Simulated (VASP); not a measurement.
The system is SiMo5.

```
Si Mo
1.0
     1.61000   -2.27500    0.00000
     1.61000    2.27500    0.00000
     0.00000    0.00000   13.66000
Si Mo
1 5
Direct
  0.00000 0.00000 0.00000
  0.00000 0.00000 0.66667
  0.50000 0.50000 0.83333
  0.50000 0.50000 0.50000
  0.50000 0.50000 0.16667
  0.00000 0.00000 0.33333
```

```yaml
Program: VASP 6.6.1
Task: relaxation of cell and atoms
Functional: PBE
Potentials_or_basis: VASP PAW PBE potentials, release 64 (Si, Mo_sv)
Cutoff: 600 eV
k_mesh: 6 × 6 × 2
Occupations: gaussian, width 0.2 eV
Spin: no spin polarisation
```

At the start: pressure -15.5 GPa; volume 16.68 Å³/atom.

Q: Where does the relaxation end?

A: Over 12 steps the energy falls by 110.9 meV/atom and the volume is 15.33 Å³/atom (-8.1 %); space group Cmmm (No. 65, to 0.1 Å) before and after.

Step by step:
```tsv
step	energy change (eV)	largest force (eV/Å)	pressure (GPa)	volume (Å³)
1	0.0000	0.6449	-15.46	100.07
2	1.6498	2.2734	56.53	78.48
3	-0.4254	1.1523	-0.14	92.70
4	-0.4269	1.1788	0.80	92.34
5	-0.5553	0.8099	0.80	92.03
6	-0.6086	0.6110	1.63	91.60
7	-0.6319	0.2718	-4.26	93.66
8	-0.6403	0.3776	-2.35	92.95
9	-0.6569	0.0969	2.33	91.02
10	-0.6642	0.1053	0.58	91.70
11	-0.6650	0.0348	-0.71	92.17
12	-0.6657	0.0559	-0.17	91.98
```

Final structure:
```
CELL_PARAMETERS angstrom
1.59466 -2.23294 0.00000
1.59466 2.23294 0.00000
0.00000 0.00000 12.91568
ATOMIC_POSITIONS crystal
Si 0.00000 0.00000 0.00000
Mo 0.00000 0.00000 0.67278
Mo 0.50000 0.50000 0.84585
Mo 0.50000 0.50000 0.50000
Mo 0.50000 0.50000 0.15415
Mo 0.00000 0.00000 0.32722
```

Caveat: the k points lie up to 0.40 Å⁻¹ apart in the final cell, too coarse for converged energies and pressures of a metal; the relaxation stopped at a loose force limit of 0.08 eV/Å, so its end isn't a converged minimum.

The PBE cell relaxation behind this (6 atoms in its input) took 10 min (wall time) on one MPI rank of Intel Xeon 6975P-C (Granite Rapids). The command was `mpirun -np 1 vasp_std > vasp.out`. The host was shared, so the time is rough.
